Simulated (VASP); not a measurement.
# CdO (Fm-3m) in VASP: settings compared, part 2 of 2

VASP 6.6.1.

## 4. Single point, BLYP

The input, INCAR:

```
PREC     = Accurate       # precision mode
ENCUT    = 600            # plane-wave cutoff, eV
EDIFF    = 1E-6           # SCF threshold, eV
ISMEAR   = -1             # smearing method
SIGMA    = 0.05           # smearing width, eV
LREAL    = False          # projectors in reciprocal space
LASPH    = True           # aspherical terms in the spheres
NELM     = 120            # most SCF steps
ALGO     = Normal         # electronic algorithm
ISIF     = 2              # what is computed and relaxed
LWAVE    = False          # write WAVECAR
LCHARG   = False          # write CHGCAR
GGA      = B5             # functional
ALDAX    = 1.0          
AGGAX    = 1.0          
AGGAC    = 1.0          
ALDAC    = 0.0          
NBANDS   = 16             # bands
GGA_COMPAT= False
```

The input, KPOINTS:

```
Automatic mesh
0
Gamma
  10 10 10
```

The input, POSCAR:

```
CdO
1.0
    0.0000000000      2.3337310685      2.3337310685
    2.3337310685      0.0000000000      2.3337310685
    2.3337310685      2.3337310685      0.0000000000
Cd O
1 1
Direct
    0.0000000000      0.0000000000      0.0000000000
    0.5000000000      0.5000000000      0.5000000000
```

Potentials or basis: VASP PAW PBE potentials, release 64 (Cd, O).

Command:

```bash
$ cat potpaw_PBE.64/Cd/POTCAR potpaw_PBE.64/O/POTCAR > POTCAR
$ mpirun -np 1 vasp_std > vasp.out
```

OUTCAR:

```text
PREC = Accurate
   ENCUT = 600
   EDIFF = 1E-6
   ISMEAR = -1
   LREAL = False
   LASPH = True
   NELM = 120
   ISIF = 2
   GGA = B5

 ion  position               nearest neighbor table
   1  0.000  0.000  0.000-   2 2.33   2 2.33   2 2.33   2 2.33   2 2.33   2 2.33
   2  0.500  0.500  0.500-   1 2.33   1 2.33   1 2.33   1 2.33   1 2.33   1 2.33

  LATTYP: Found a face centered cubic cell.
 ALAT       =     4.6674621370

  Lattice vectors:

 A1 = (   0.0000000000,   2.3337310685,   2.3337310685)
 A2 = (   2.3337310685,   0.0000000000,   2.3337310685)
 A3 = (   2.3337310685,   2.3337310685,   0.0000000000)

Analysis of symmetry for initial positions (statically):
=====================================================================
 Subroutine PRICEL returns:
 Original cell was already a primitive cell.

 Routine SETGRP: Setting up the symmetry group for a
 face centered cubic supercell.

 Subroutine GETGRP returns: Found 48 space group operations
 (whereof 48 operations were pure point group operations)
 out of a pool of 48 trial point group operations.

The static configuration has the point symmetry O_h .

Analysis of symmetry for dynamics (positions and initial velocities):
=====================================================================
 Subroutine PRICEL returns:
 Original cell was already a primitive cell.

 Routine SETGRP: Setting up the symmetry group for a
 face centered cubic supercell.

 Subroutine GETGRP returns: Found 48 space group operations
 (whereof 48 operations were pure point group operations)
 out of a pool of 48 trial point group operations.

The dynamic configuration has the point symmetry O_h .

 Subroutine INISYM returns: Found 48 space group operations
 (whereof 48 operations are pure point group operations),
 and found     1 'primitive' translations

----------------------------------------------------------------------------------------

                                     Primitive cell

  volume of cell :      25.4204

  direct lattice vectors                    reciprocal lattice vectors
     0.000000000  2.333731069  2.333731069    -0.214249194  0.214249194  0.214249194
     2.333731069  0.000000000  2.333731069     0.214249194 -0.214249194  0.214249194
     2.333731069  2.333731069  0.000000000     0.214249194  0.214249194 -0.214249194

  length of vectors
     3.300394128  3.300394128  3.300394128     0.371090489  0.371090489  0.371090489

  position of ions in fractional coordinates (direct lattice)
     0.000000000  0.000000000  0.000000000
     0.500000000  0.500000000  0.500000000

  ion indices of the primitive-cell ions
   primitive index   ion index
                 1           1
                 2           2

----------------------------------------------------------------------------------------

 KPOINTS: Automatic mesh

Automatic generation of k-mesh.
 Grid dimensions read from file:
 generate k-points for:   10   10   10

 Generating k-lattice:

  Cartesian coordinates                     Fractional coordinates (reciprocal lattice)
    -0.021424919  0.021424919  0.021424919     0.100000000  0.000000000  0.000000000
     0.021424919 -0.021424919  0.021424919     0.000000000  0.100000000  0.000000000
     0.021424919  0.021424919 -0.021424919     0.000000000  0.000000000  0.100000000

  Length of vectors
     0.037109049  0.037109049  0.037109049

  Shift w.r.t. Gamma in fractional coordinates (k-lattice)
     0.000000000  0.000000000  0.000000000

 Subroutine IBZKPT returns following result:
 ===========================================

 Found     47 irreducible k-points:

 Following reciprocal coordinates:
            Coordinates               Weight
  0.000000  0.000000  0.000000      1.000000
  0.100000  0.000000  0.000000      8.000000
  0.200000  0.000000  0.000000      8.000000
  0.300000  0.000000  0.000000      8.000000
  0.400000  0.000000  0.000000      8.000000
  0.500000  0.000000  0.000000      4.000000
[... 16 lines left out ...]
  0.300000  0.300000  0.000000      6.000000
  0.400000  0.300000  0.000000     24.000000
 [... further k-points ...]
   k-points           NKPTS =     47   k-points in BZ     NKDIM =     47   number of bands    NBANDS=     16
   number of dos      NEDOS =    301   number of ions     NIONS =      2
   total plane-waves  NPLWV =  21952
   dimension x,y,z NGX =    28 NGY =   28 NGZ =   28
   dimension x,y,z NGXF=    56 NGYF=   56 NGZF=   56
   ions per type =               1   1
   NGX,Y,Z   is equivalent  to a cutoff of  14.10, 14.10, 14.10 a.u.
   NGXF,Y,Z  is equivalent  to a cutoff of  28.21, 28.21, 28.21 a.u.
 SYSTEM =  unknown system
   PREC   = accura    normal or accurate (medium, high low for compatibility)
   ISTART =      0    job   : 0-new  1-cont  2-samecut
   ICHARG =      2    charge: 1-file 2-atom 10-const
   ISPIN  =      1    spin polarized calculation?
   LNONCOLLINEAR =      F non collinear calculations
   LSORBIT =      F    spin-orbit coupling
   LASPH  =      T    aspherical Exc in radial PAW
   ENCUT  =  600.0 eV  44.10 Ry    6.64 a.u.   6.59  6.59  6.59*2*pi/ulx,y,z
   NELM   =    120;   NELMIN=  2; NELMDL= -5     # of ELM steps
   EDIFF  = 0.1E-05   stopping-criterion for ELM
   LREAL  =      F    real-space projection
   EDIFFG = 0.1E-04   stopping-criterion for IOM
   NSW    =      0    number of steps for IOM
   IBRION =     -1    ionic relax: 0-MD 1-quasi-New 2-CG
   NFREE  =      0    steps in history (QN), initial steepest desc. (CG)
   ISIF   =      2    stress and relaxation
   ISYM   =      2    0-nonsym 1-usesym 2-fastsym
   POTIM  = 0.5000    time-step for ionic-motion
   TEBEG  =    0.0;   TEEND  =   0.0 temperature during run
   PSTRESS=    0.0 pullay stress
   NELECT =      18.0000    total number of electrons
   NUPDOWN=      -1.0000    fix difference up-down
   EMIN   =  10.00;   EMAX   =-10.00  energy-range for DOS
   EFERMI =   0.00;   METHOD = LEGACY
   ISMEAR =    -1;   SIGMA  =   0.05  broadening in eV -4-tet -1-fermi 0-gaus
   EFERMI_NEDOS =   21; number of points for ismear=-14 and -15
   IALGO  =     38    algorithm
   IMIX   =      4    mixing-type and parameters
     AMIX     =   0.40;   BMIX     =  1.00
     AMIX_MAG =   1.60;   BMIX_MAG =  1.00
  volume/ion in A,a.u.               =      12.71        85.77
  Fermi-wavevector in a.u.,A,eV,Ry     =   1.459167  2.757425 28.969075  2.129167
  Thomas-Fermi vector in A             =   2.575766
   LORBIT       =      0    0 simple, 1 ext, 2 COOP (PROOUT), +10 PAW based schemes
   GGA     = B5    functional components
   LHFCALC =     F    Hartree Fock is set to
   AEXX    =    0.0000 exact exchange contribution
   IVDW    =     0    specifies the selected vdW correction
   LEPSILON=     F    determine dielectric tensor
   LRPA    =     F    only Hartree local field effects (RPA)
 non-spin polarized calculation
  energy-cutoff  :      600.00
  volume of cell :       25.42
 maximum number of plane-waves:       875
 NGX is ok and might be reduce to    28
   NGX = 13   NGY = 13   NGZ = 13

 number of electron      18.0000003 magnetization

 Free energy of the ion-electron system (eV)
  ---------------------------------------------------
  ext. energy  EPLUGINS =         0.00000000
  ---------------------------------------------------
  free energy    TOTEN  =        -6.81727128 eV

  energy without entropy =       -6.81673862  energy(sigma->0) =       -6.81700495

 E-fermi :   2.7803     XC(G=0): -11.2679

 val. band max:        2.6166690832   @ k =   0.5000   0.0000   0.0000
 cond. band min:       3.3558765766   @ k =   0.1000   0.0000   0.0000
 fundamental gap:      0.7392074933
 Fermi energy:         2.7802624562

 k-point     1 :       0.0000    0.0000    0.0000
  band No.  band energies     occupation
      1     -14.7961      2.00000
      2      -4.1807      2.00000
      3      -4.1807      2.00000
      4      -4.1807      2.00000
      5      -3.8617      2.00000
      6      -3.8617      2.00000
[... 8 lines left out ...]
     15      20.9532      0.00000
     16      20.9532      0.00000

 k-point     2 :       0.1000    0.0000    0.0000
  band No.  band energies     occupation
      1     -14.7241      2.00000
      2      -4.2224      2.00000
      3      -4.1638      2.00000
      4      -4.1638      2.00000
      5      -3.9332      2.00000
      6      -3.9332      2.00000
[... 8 lines left out ...]
     15      21.3780      0.00000
     16      21.3780      0.00000
[... 387 lines left out ...]
      5      -3.8113      2.00000
      6      -3.6822      2.00000
[... 8 lines left out ...]
     15      27.2856      0.00000
     16      27.5100      0.00000

 k-point    24 :       0.4000    0.3000    0.0000
  band No.  band energies     occupation
      1     -14.1778      2.00000
      2      -4.5440      2.00000
      3      -4.2590      2.00000
      4      -3.8815      2.00000
      5      -3.6972      2.00000
      6      -3.5659      2.00000
[... 8 lines left out ...]
     15      26.8639      0.00000
     16      27.3532      0.00000

 [... further k-points ...]
[... 5 lines left out ...]
  --------------------------------------------------------------------------------------
  -------------------------------------------------------------------------------------
  Total        2.7022665      2.7022665      2.7022665     -0.0000000      0.0000000      0.0000000
  in kB      170.3163506    170.3163506    170.3163506     -0.0000000      0.0000000      0.0000000
  external PRESSURE =     170.3163506 kB  Pullay stress =       0.0000000 kB

 VOLUME and BASIS-vectors are now :
 -----------------------------------------------------------------------------
  energy-cutoff  :      600.00
  volume of cell :       25.42
      direct lattice vectors                 reciprocal lattice vectors
     0.000000000  2.333731069  2.333731069    -0.214249194  0.214249194  0.214249194
     2.333731069  0.000000000  2.333731069     0.214249194 -0.214249194  0.214249194
     2.333731069  2.333731069  0.000000000     0.214249194  0.214249194 -0.214249194

 POSITION                                       TOTAL-FORCE (eV/Angst)
 -----------------------------------------------------------------------------------
      0.00000      0.00000      0.00000        -0.000000     -0.000000     -0.000000
      2.33373      2.33373      2.33373         0.000000      0.000000      0.000000
 -----------------------------------------------------------------------------------
    total drift:                                0.000000      0.000000      0.000000

  FREE ENERGIE OF THE ION-ELECTRON SYSTEM (eV)
  ---------------------------------------------------
  free  energy   TOTEN  =        -6.8172712846 eV

  energy  without entropy=       -6.8167386219  energy(sigma->0) =       -6.81700495
```

It took 57 s on 1 thread of AMD EPYC 7R43 (Zen 3), shared host; peak memory 0.13 GiB.

What came out:

- Free energy: -6.8173 eV
- Pressure: 17.0 GPa
- Band gap on the k mesh: zero (bands 9 and 10 overlap by 0.24 eV)

Caveat: the cell stands under pressure; semilocal functionals underestimate gaps, so a narrow gap can read as zero; the PAW data sets were made with another functional, which shifts forces and pressure a little.

## 5. Single point, PBE+D3(BJ)

This run uses another cell than the first one, of 13.23 Å³/atom.

The input, INCAR:

```
SYSTEM = CdO
  PREC = Accurate
  ENCUT = 600
  EDIFF = 1E-6
  ISMEAR = -1
  SIGMA = 0.05
  LREAL = .FALSE.
  LASPH = .TRUE.
  NELM = 120
  ALGO = Normal
  ISIF = 2
  LWAVE = .FALSE.
  LCHARG = .FALSE.
  GGA = PE
  IVDW = 12
  NBANDS = 16
  GGA_COMPAT = .FALSE.
```

The input, KPOINTS:

```
Automatic mesh
0
G
  10 10 10
  0 0 0
```

The input, POSCAR:

```
CdO
1.0
    0.0000000000      2.3650600561      2.3650600561
    2.3650600561      0.0000000000      2.3650600561
    2.3650600561      2.3650600561      0.0000000000
Cd O
1 1
Direct
    0.0000000000      0.0000000000      0.0000000000
    0.5000000000      0.5000000000      0.5000000000
```

Command:

```bash
$ cat potpaw_PBE.64/Cd/POTCAR potpaw_PBE.64/O/POTCAR > POTCAR
$ mpirun -np 1 vasp_std > vasp.out
```

Wall time 32 s (1 thread of AMD EPYC 7R43 (Zen 3), shared host); peak memory 0.15 GiB.

The run converged. Its results:

```
Free energy                : -8.2949 eV
Pressure                   : 0.8 GPa
Band gap on the k mesh     : zero (bands 9 and 10 overlap by 0.46 eV)
Dispersion energy per atom : -0.288 eV
```

Levels at points of the mesh, in eV from the Fermi level:
```csv
k point,band 6,band 7,band 8,band 9,band 10,band 11,band 12,band 13
"(0.00, 0.00, 0.00)",-6.54,-1.42,-1.42,-1.42,-0.63,14.79,16.73,16.73
"(0.50, 0.00, 0.00)",-6.31,-3.93,-0.17,-0.17,4.27,7.01,11.69,11.69
"(0.50, 0.50, 0.00)",-5.89,-4.35,-2.38,-2.38,3.64,8.31,10.98,13.03
```

Caveat: semilocal functionals underestimate gaps, so a narrow gap can read as zero.

## 6. The runs side by side

```tsv
level	cell	gap on the mesh (eV)	pressure (GPa)
PBE+D3(BJ)	a = 3.300 Å, angles 60.0°, 2 atoms	none	7.0
PBE+D3(BJ)	a = 3.323 Å, angles 60.0°, 2 atoms	none	3.7
BLYP	a = 3.300 Å, angles 60.0°, 2 atoms	none	17.0
PBE+D3(BJ)	a = 3.345 Å, angles 60.0°, 2 atoms	none	0.8
```

Alike in all rows: task single point; potentials or basis VASP PAW PBE potentials, release 64 (Cd, O); no spin polarisation; k mesh 10 × 10 × 10; cutoff (eV) 600; smearing fermi-dirac 0.05 eV.

Caveats: semilocal functionals underestimate gaps, so a narrow gap can read as zero; the cell stands under pressure (at least some runs); the PAW data sets were made with another functional, which shifts forces and pressure a little (at least some runs).

Total energies depend on the potentials used, so only differences within one code and one set of settings carry meaning.
